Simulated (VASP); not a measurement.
# LiF (I4/mmm) in VASP: single point with HSE06

Aim: the single point of LiF with HSE06.

Everything below comes from runs of VASP 6.6.1. Logs are shortened: lines on timing, memory, paths and dates and some standing lists are left out, and cuts for length are marked.

## 1. The cell of the first run

The structure is tetragonal, space group I4/mmm (No. 139). The conventional cell has a = 2.821 Å, b = 2.821 Å, c = 3.760 Å, α = 90.00°, β = 90.00°, γ = 90.00°. Within 2.5 Å of Li (site symmetry 4/mmm) lie 6 F at 1.88 to 1.99 Å. F (site symmetry 4/mmm) has 6 Li at 1.88 to 1.99 Å within 2.5 Å.

## 2. Single point, HSE06 (uniaxial z strain -5.8%)

POSCAR

```
LiF
1.0
    0.0000000000      1.9948691899      1.8801642115
    1.9948691899      0.0000000000      1.8801642115
    1.9948691899      1.9948691899      0.0000000000
Li F
1 1
Direct
    0.0000000000      0.0000000000      0.0000000000
    0.5000000000      0.5000000000      0.5000000000
```

INCAR.step1

```
  PREC = Accurate
  ENCUT = 520
  EDIFF = 1E-5
  ISMEAR = 0
  SIGMA = 0.01
  LREAL = False
  LASPH = True
  NELM = 60
  ALGO = Normal
  ISIF = 2
  LWAVE = True
  LCHARG = False
  GGA = PE
  NBANDS = 12
```

INCAR.step2

```
  PREC = Accurate
  ENCUT = 520
  EDIFF = 1E-7
  ISMEAR = 0
  SIGMA = 0.01
  LREAL = False
  LASPH = True
  NELM = 60
  ALGO = Normal
  ISIF = 2
  LWAVE = False
  LCHARG = False
  GGA = PE
  LHFCALC = True
  HFSCREEN = 0.2079
  PRECFOCK = Normal
  ISTART = 1
  NBANDS = 12
```

KPOINTS

```
Automatic mesh
0
Gamma
  8 8 8
```

Potentials or basis: VASP PAW PBE potentials, release 64 (Li_sv, F).

Launch:

```sh
$ cat potpaw_PBE.64/Li_sv/POTCAR potpaw_PBE.64/F/POTCAR > POTCAR
$ cp INCAR.step1 INCAR
$ mpirun -np 1 vasp_std > vasp.out
$ cp INCAR.step2 INCAR
$ mpirun -np 1 vasp_std > vasp.out
```

OUTCAR:

```text
PREC = Accurate
   ENCUT = 520
   EDIFF = 1E-7
   ISMEAR = 0
   LREAL = False
   LASPH = True
   NELM = 60
   ISIF = 2
   GGA = PE
   LHFCALC = True
   HFSCREEN = 0.2079
   PRECFOCK = Normal
   ISTART = 1

 ion  position               nearest neighbor table
   1  0.000  0.000  0.000-   2 1.88   2 1.88   2 1.99   2 1.99   2 1.99   2 1.99
   2  0.500  0.500  0.500-   1 1.88   1 1.88   1 1.99   1 1.99   1 1.99   1 1.99

  LATTYP: Found a body centered tetragonal cell.
 ALAT       =     2.8211710635
 C/A-ratio  =     1.3328962826

  Lattice vectors:

 A1 = (   0.0000000000,  -1.9948691899,  -1.8801642115)
 A2 = (   0.0000000000,   1.9948691899,  -1.8801642115)
 A3 = (   1.9948691899,   0.0000000000,   1.8801642115)

Analysis of symmetry for initial positions (statically):
=====================================================================
 Subroutine PRICEL returns:
 Original cell was already a primitive cell.

 Routine SETGRP: Setting up the symmetry group for a
 body centered tetragonal supercell.

 Subroutine GETGRP returns: Found 16 space group operations
 (whereof 16 operations were pure point group operations)
 out of a pool of 16 trial point group operations.

The static configuration has the point symmetry D_4h.

Analysis of symmetry for dynamics (positions and initial velocities):
=====================================================================
 Subroutine PRICEL returns:
 Original cell was already a primitive cell.

 Routine SETGRP: Setting up the symmetry group for a
 body centered tetragonal supercell.

 Subroutine GETGRP returns: Found 16 space group operations
 (whereof 16 operations were pure point group operations)
 out of a pool of 16 trial point group operations.

The dynamic configuration has the point symmetry D_4h.

 Subroutine INISYM returns: Found 16 space group operations
 (whereof 16 operations are pure point group operations),
 and found     1 'primitive' translations

----------------------------------------------------------------------------------------

                                     Primitive cell

  volume of cell :      14.9642

  direct lattice vectors                    reciprocal lattice vectors
     0.000000000  1.994869190  1.880164211    -0.250643001  0.250643001  0.265934218
     1.994869190  0.000000000  1.880164211     0.250643001 -0.250643001  0.265934218
     1.994869190  1.994869190  0.000000000     0.250643001  0.250643001 -0.265934218

  length of vectors
     2.741262583  2.741262583  2.821171064     0.443130721  0.443130721  0.443130721

  position of ions in fractional coordinates (direct lattice)
     0.000000000  0.000000000  0.000000000
     0.500000000  0.500000000  0.500000000

  ion indices of the primitive-cell ions
   primitive index   ion index
                 1           1
                 2           2

----------------------------------------------------------------------------------------

 KPOINTS: Automatic mesh

Automatic generation of k-mesh.
 Grid dimensions read from file:
 generate k-points for:    8    8    8

 Generating k-lattice:

  Cartesian coordinates                     Fractional coordinates (reciprocal lattice)
    -0.031330375  0.031330375  0.033241777     0.125000000 -0.000000000  0.000000000
     0.031330375 -0.031330375  0.033241777    -0.000000000  0.125000000  0.000000000
     0.031330375  0.031330375 -0.033241777     0.000000000  0.000000000  0.125000000

  Length of vectors
     0.055391340  0.055391340  0.055391340

  Shift w.r.t. Gamma in fractional coordinates (k-lattice)
     0.000000000  0.000000000  0.000000000

 Subroutine IBZKPT returns following result:
 ===========================================

 Found     59 irreducible k-points:

 Following reciprocal coordinates:
            Coordinates               Weight
  0.000000  0.000000  0.000000      1.000000
  0.125000 -0.000000  0.000000      8.000000
  0.250000 -0.000000  0.000000      8.000000
  0.375000 -0.000000  0.000000      8.000000
  0.500000 -0.000000  0.000000      4.000000
  0.125000  0.125000  0.000000      2.000000
[... 16 lines left out ...]
  0.250000 -0.000000  0.125000     16.000000
  0.375000 -0.000000  0.125000     16.000000
 [... further k-points ...]
   k-points           NKPTS =     59   k-points in BZ     NKDIM =    512   number of bands    NBANDS=     12
   number of dos      NEDOS =    301   number of ions     NIONS =      2
   total plane-waves  NPLWV =   9600
   dimension x,y,z NGX =    20 NGY =   20 NGZ =   24
   dimension x,y,z NGXF=    40 NGYF=   40 NGZF=   48
   ions per type =               1   1
   NGX,Y,Z   is equivalent  to a cutoff of  12.13, 12.13, 14.14 a.u.
   NGXF,Y,Z  is equivalent  to a cutoff of  24.26, 24.26, 28.29 a.u.
 SYSTEM =  unknown system
   PREC   = accura    normal or accurate (medium, high low for compatibility)
   ISTART =      1    job   : 0-new  1-cont  2-samecut
   ICHARG =      0    charge: 1-file 2-atom 10-const
   ISPIN  =      1    spin polarized calculation?
   LNONCOLLINEAR =      F non collinear calculations
   LSORBIT =      F    spin-orbit coupling
   LASPH  =      T    aspherical Exc in radial PAW
   ENCUT  =  520.0 eV  38.22 Ry    6.18 a.u.   5.10  5.10  5.25*2*pi/ulx,y,z
   NELM   =     60;   NELMIN=  2; NELMDL=  0     # of ELM steps
   EDIFF  = 0.1E-06   stopping-criterion for ELM
   LREAL  =      F    real-space projection
   EDIFFG = 0.1E-05   stopping-criterion for IOM
   NSW    =      0    number of steps for IOM
   IBRION =     -1    ionic relax: 0-MD 1-quasi-New 2-CG
   NFREE  =      0    steps in history (QN), initial steepest desc. (CG)
   ISIF   =      2    stress and relaxation
   ISYM   =      3    0-nonsym 1-usesym 2-fastsym
   POTIM  = 0.5000    time-step for ionic-motion
   TEBEG  =    0.0;   TEEND  =   0.0 temperature during run
   PSTRESS=    0.0 pullay stress
   NELECT =      10.0000    total number of electrons
   NUPDOWN=      -1.0000    fix difference up-down
   EMIN   =  10.00;   EMAX   =-10.00  energy-range for DOS
   EFERMI =   0.00;   METHOD = LEGACY
   ISMEAR =     0;   SIGMA  =   0.01  broadening in eV -4-tet -1-fermi 0-gaus
   EFERMI_NEDOS =   21; number of points for ismear=-14 and -15
   IALGO  =     38    algorithm
   IMIX   =      1    mixing-type and parameters
     AMIX     =   0.40;   BMIX     =  1.00
     AMIX_MAG =   1.60;   BMIX_MAG =  1.00
  volume/ion in A,a.u.               =       7.48        50.49
  Fermi-wavevector in a.u.,A,eV,Ry     =   1.431276  2.704719 27.872216  2.048550
  Thomas-Fermi vector in A             =   2.551030
   LORBIT       =      0    0 simple, 1 ext, 2 COOP (PROOUT), +10 PAW based schemes
   GGA     = PE    functional components
   LHFCALC =     T    Hartree Fock is set to
   PRECFOCK=normal    Normal, Fast or Accurate (Low or Medium for compatibility)
   ENCUT4O =  -1.0   cutoff for four orbital integrals eV
   NKREDX  =     1    reduce k-point grid by
   NKREDY  =     1    reduce k-point grid by
   NKREDZ  =     1    reduce k-point grid by
   AEXX    =    0.2500 exact exchange contribution
   HFSCREEN=    0.2079 screening length (either q_TF or 0.3 A-1)
   HFSCREENC=   0.2079 screening length for correlation (either q_TF or 0.3 A-1)
   ENCUTFOCK=  -1.0 apply spherical cutoff to Coloumb kernel
   IVDW    =     0    specifies the selected vdW correction
   LEPSILON=     F    determine dielectric tensor
   LRPA    =     F    only Hartree local field effects (RPA)
 non-spin polarized calculation
 Gauss-broadening in eV      SIGMA  =   0.01
  energy-cutoff  :      520.00
  volume of cell :       14.96
 maximum number of plane-waves:       426
  NGX = 16; NGY = 16; NGZ = 16

 number of electron       9.9999993 magnetization

 Free energy of the ion-electron system (eV)
  ---------------------------------------------------
  ext. energy  EPLUGINS =         0.00000000
  ---------------------------------------------------
  free energy    TOTEN  =       -11.34839647 eV

  energy without entropy =      -11.34839647  energy(sigma->0) =      -11.34839647

 E-fermi :  -2.0369     XC(G=0):  -8.5028

 val. band max:       -2.1366239836   @ k =   0.0000   0.0000   0.0000
 cond. band min:      10.0523120563   @ k =   0.0000   0.0000   0.0000
 fundamental gap:     12.1889360399
 Fermi energy:        -2.0368797897

 k-point     1 :       0.0000    0.0000    0.0000
  band No.  band energies     occupation
      1     -44.9655      2.00000
      2     -24.0288      2.00000
      3      -2.3333      2.00000
      4      -2.1366      2.00000
      5      -2.1366      2.00000
      6      10.0523      0.00000
      7      25.1306      0.00000
      8      25.1306      0.00000
      9      25.4512      0.00000
     10      25.4512      0.00000
     11      25.9631      0.00000
     12      26.7640      0.00000

 k-point     2 :       0.1250   -0.0000    0.0000
  band No.  band energies     occupation
      1     -44.9526      2.00000
      2     -23.9582      2.00000
      3      -2.7154      2.00000
      4      -2.2722      2.00000
      5      -2.1996      2.00000
      6      10.5021      0.00000
      7      21.7424      0.00000
      8      23.1999      0.00000
      9      24.3263      0.00000
     10      26.9328      0.00000
     11      27.0006      0.00000
     12      27.6515      0.00000

 k-point     3 :       0.2500   -0.0000    0.0000
  band No.  band energies     occupation
      1     -44.9214      2.00000
      2     -23.7805      2.00000
      3      -3.7849      2.00000
      4      -2.3472      2.00000
      5      -2.3384      2.00000
      6      11.2788      0.00000
      7      19.1068      0.00000
      8      21.1918      0.00000
      9      22.4593      0.00000
     10      28.5462      0.00000
     11      29.0627      0.00000
     12      29.4839      0.00000

 k-point     4 :       0.3750   -0.0000    0.0000
  band No.  band energies     occupation
      1     -44.8900      2.00000
      2     -23.5917      2.00000
      3      -4.7598      2.00000
      4      -2.4890      2.00000
      5      -2.3894      2.00000
      6      11.5020      0.00000
      7      18.3067      0.00000
      8      19.8459      0.00000
      9      21.0868      0.00000
     10      30.7258      0.00000
     11      31.5227      0.00000
     12      32.1343      0.00000

 k-point     5 :       0.5000   -0.0000    0.0000
  band No.  band energies     occupation
      1     -44.8769      2.00000
      2     -23.5097      2.00000
      3      -5.1424      2.00000
      4      -2.5462      2.00000
      5      -2.4090      2.00000
      6      11.4209      0.00000
      7      18.3359      0.00000
      8      19.3796      0.00000
      9      20.5933      0.00000
     10      32.3772      0.00000
     11      32.8999      0.00000
     12      34.0500      0.00000
[... 228 lines left out ...]
      1     -44.8431      2.00000
      2     -23.1043      2.00000
      3      -5.7005      2.00000
      4      -3.5319      2.00000
      5      -3.5319      2.00000
      6      16.4578      0.00000
      7      16.9601      0.00000
      8      19.0362      0.00000
      9      21.3062      0.00000
     10      21.3062      0.00000
     11      36.9803      0.00000
     12      40.4556      0.00000

 k-point    22 :       0.1250    0.0000    0.1250
  band No.  band energies     occupation
      1     -44.9496      2.00000
      2     -23.9306      2.00000
      3      -2.6216      2.00000
      4      -2.5214      2.00000
      5      -2.2827      2.00000
      6      10.6934      0.00000
      7      22.6083      0.00000
      8      23.0820      0.00000
      9      23.1360      0.00000
     10      23.8677      0.00000
     11      29.4604      0.00000
     12      29.8327      0.00000

 k-point    23 :       0.2500   -0.0000    0.1250
  band No.  band energies     occupation
      1     -44.9255      2.00000
      2     -23.7808      2.00000
      3      -3.5050      2.00000
      4      -2.6068      2.00000
      5      -2.4405      2.00000
      6      11.5200      0.00000
      7      19.6534      0.00000
      8      21.5426      0.00000
      9      22.5787      0.00000
     10      24.9555      0.00000
     11      31.0062      0.00000
     12      31.4433      0.00000

 k-point    24 :       0.3750   -0.0000    0.1250
  band No.  band energies     occupation
      1     -44.8944      2.00000
      2     -23.5870      2.00000
      3      -4.4857      2.00000
      4      -2.7274      2.00000
      5      -2.6125      2.00000
      6      12.1106      0.00000
      7      18.0402      0.00000
      8      20.3832      0.00000
      9      21.4959      0.00000
     10      27.3249      0.00000
     11      32.6364      0.00000
     12      33.2175      0.00000

 [... further k-points ...]
[... 5 lines left out ...]
  --------------------------------------------------------------------------------------
  -------------------------------------------------------------------------------------
  Total        0.4167858      0.4167858      1.1654518      0.0000000      0.0000000     -0.0000000
  in kB       44.6240387     44.6240387    124.7815205      0.0000000      0.0000000     -0.0000000
  external PRESSURE =      71.3431993 kB  Pullay stress =       0.0000000 kB

 VOLUME and BASIS-vectors are now :
 -----------------------------------------------------------------------------
  energy-cutoff  :      520.00
  volume of cell :       14.96
      direct lattice vectors                 reciprocal lattice vectors
     0.000000000  1.994869190  1.880164211    -0.250643001  0.250643001  0.265934218
     1.994869190  0.000000000  1.880164211     0.250643001 -0.250643001  0.265934218
     1.994869190  1.994869190  0.000000000     0.250643001  0.250643001 -0.265934218

 POSITION                                       TOTAL-FORCE (eV/Angst)
 -----------------------------------------------------------------------------------
      0.00000      0.00000      0.00000        -0.000000      0.000000     -0.000000
      1.99487      1.99487      1.88016         0.000000     -0.000000      0.000000
 -----------------------------------------------------------------------------------
    total drift:                               -0.000000     -0.000000      0.000000

  FREE ENERGIE OF THE ION-ELECTRON SYSTEM (eV)
  ---------------------------------------------------
  free  energy   TOTEN  =       -11.3483964652 eV

  energy  without entropy=      -11.3483964652  energy(sigma->0) =      -11.34839647
```

Run time: 47 min. Hardware: 1 thread of Oxide Virtual Turin-like, shared host; peak memory 0.21 GiB.

What came out:

```
Free energy            : -11.3484 eV
Band gap on the k mesh : 12.19 eV
```

Caveat: the cell differs from its parent crystal (uniaxial z strain -5.8%); the cutoff is under 1.25 times the usual one of these potentials, so pressure, stress and relaxed cells hold a basis-set (Pulay) error; the PAW data sets were made with another functional, which shifts forces and pressure a little.
